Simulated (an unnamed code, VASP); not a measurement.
**One calculation of C, two programs**

```
C
1.0
     2.46572    0.00000    0.00000
    -1.23286    2.13538    0.00000
     0.00000    0.00000   17.50000
C
4
Direct
  0.33333 0.66667 0.25714
  0.66667 0.33333 0.25714
  0.50000 0.33333 0.43200
  0.83333 0.00000 0.43200
```

Alike in both runs: task single point; functional PBE; dispersion D3(BJ); k mesh 15 × 15 × 1; occupations gaussian, width 0.1 eV; no spin polarisation.

|  | VASP | unnamed code |
| --- | --- | --- |
| version | VASP 6.6.1 | unnamed code |
| potentials or method | VASP PAW PBE potentials, release 64 (C) | scalar-relativistic, plane waves, PAW |
| plane-wave cutoff (eV) | 520 | 420 |
| valence electrons in the cell | 16 | 16 |

```tsv
	VASP	unnamed code	unnamed code less VASP
gap on the k mesh at the Fermi level (eV)	0.37	0.37	0.000
least direct gap on the mesh (eV)	0.37	0.37	0.000
rms of the force components (eV/Å)	0.066	0.065	-0.0002
```

Atom by atom the forces differ by 0.000 eV/Å (rms over components).

Cost of the runs:

|  | VASP | unnamed code |
| --- | --- | --- |
| wall time | not given | 5.7 s |
| run on | 1 core | 4 threads |
| processor | Intel Xeon 6975P-C (Granite Rapids) | Arm Neoverse N1 |
| launch command | `mpirun -np 1 vasp_std > vasp.out` | `dft run input.yaml --threads 4 --pin off --max-ram 12288MiB --backend cpu --events-out ev --progress --plain --runs-dir out` |

Each run was timed once on a host shared with other jobs, which can slow it. A run may also have computed things that aren't shown. The unnamed code was a development build.
